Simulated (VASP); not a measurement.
Input of a VASP 6.6.1 run:

The input POSCAR:

```
ZrO2
1.0
    4.8676509969      0.0000000000      0.0000000000
    0.0000000000      4.8676509969      0.0000000000
    0.0000000000      0.0000000000      3.2570304788
Zr O
2 4
Direct
    0.0000000000      0.0000000000      0.0575677757
    0.5000000000      0.5000000000      0.4424322243
    0.6942437748      0.3057562252     -0.0192388686
    0.1942437748      0.1942437748      0.5192388686
    0.8057562252      0.8057562252      0.5192388686
    0.3057562252      0.6942437748     -0.0192388686
```

File INCAR.step1:

```
ALGO = Normal
EDIFF = 1E-5
ENCUT = 660
GGA = PE
GGA_COMPAT = F
ISMEAR = 0
LASPH = T
LCHARG = F
LREAL = F
LWAVE = T
NBANDS = 33
NELM = 120
PREC = Accurate
SIGMA = 0.05
```

Contents of INCAR.step2:

```
ALGO = Normal
EDIFF = 1E-6
ENCUT = 660
GGA_COMPAT = F
ISIF = 2
ISMEAR = 0
ISTART = 1
LASPH = T
LCHARG = F
LMIXTAU = T
LREAL = F
LWAVE = F
METAGGA = R2SCAN
NBANDS = 33
NELM = 120
PREC = Accurate
SIGMA = 0.05
```

File KPOINTS:

```
k-points
0
Gamma
  6 6 8
```

Potentials or basis: VASP PAW PBE potentials, release 64 (Zr_sv, O).

Launch:

```bash
$ cat potpaw_PBE.64/Zr_sv/POTCAR potpaw_PBE.64/O/POTCAR > POTCAR
$ cp INCAR.step1 INCAR
$ mpirun -np 1 vasp_std > vasp.out
$ cp INCAR.step2 INCAR
$ mpirun -np 1 vasp_std > vasp.out
```

(1) Estimate the pressure.

(2) Predict the largest force.

(3) Predict the band gap on the k mesh.

Answers

(1) 1.4 GPa.

(2) 1.165 eV/Å.

(3) 4.28 eV (least direct gap 4.33 eV).

Caveat: the cell differs from its parent crystal (atoms displaced along a vibrational mode); the PAW data sets were made with another functional, which shifts forces and pressure a little.

The r2SCAN single point behind this (6 atoms in its input) took 14 min of wall time on one MPI rank of virtual AMD Turin. The host was shared with other jobs.
